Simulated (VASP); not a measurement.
The system is GaN.

```xyz
2
Lattice="0.0000 2.1085 2.1085 2.1085 0.0000 2.1085 2.1085 2.1085 0.0000" Properties=species:S:1:pos:R:3 pbc="T T T"
Ga    2.1085    2.1085    2.1085
N     0.0000    0.0000    0.0000
```

Program: VASP 6.6.1. Alike in all runs: task single point; no spin polarisation; cell as given; smearing gaussian 0.01 eV.

Question: Order these runs on this cell by their band gap on the k mesh, lowest first.
A. level PBE-based screened hybrid with 35 % exact exchange; potentials or basis VASP PAW PBE potentials, release 64 (Ga_d, N); k mesh 6 × 6 × 6; cutoff (eV) 520; grid for exact exchange (PRECFOCK) Normal; share of exact exchange 0.35; screening parameter 0.3 1/Å
B. level HSE06; potentials or basis VASP PAW PBE potentials, release 64 (Ga_d, N); k mesh 6 × 6 × 6; cutoff (eV) 520; grid for exact exchange (PRECFOCK) Normal; share of exact exchange 0.25; screening parameter 0.2079 1/Å
C. level PBE-based screened hybrid with 5 % exact exchange; potentials or basis VASP PAW PBE potentials, release 64 (Ga_d, N_h); k mesh 6 × 6 × 6; cutoff (eV) 1000; grid for exact exchange (PRECFOCK) Normal; share of exact exchange 0.05; screening parameter 0.1 1/Å
D. level PBEsol; potentials or basis VASP PAW PBE potentials, release 64 (Ga_d, N); k mesh 8 × 8 × 8; cutoff (eV) 520

Answer: D (0.57 eV), C (0.92 eV), B (1.89 eV), A (2.13 eV).

Caveats: some runs use coarse meshes.

A k mesh can miss the band edges.

Run times: 4 timed runs behind this (inputs of 2 atoms) took 7.7 s to 31 min of wall time each, on one MPI rank of Intel Xeon Platinum 8259CL (Skylake/Cascade Lake) or Intel Xeon Platinum 8488C (Sapphire Rapids). For example: PBEsol single point, 7.7 s; HSE06 single point, 31 min. Launch command: `mpirun -np 1 vasp_std > vasp.out`. This isn't a like-for-like benchmark. The hosts were shared with other jobs, which can slow a run.
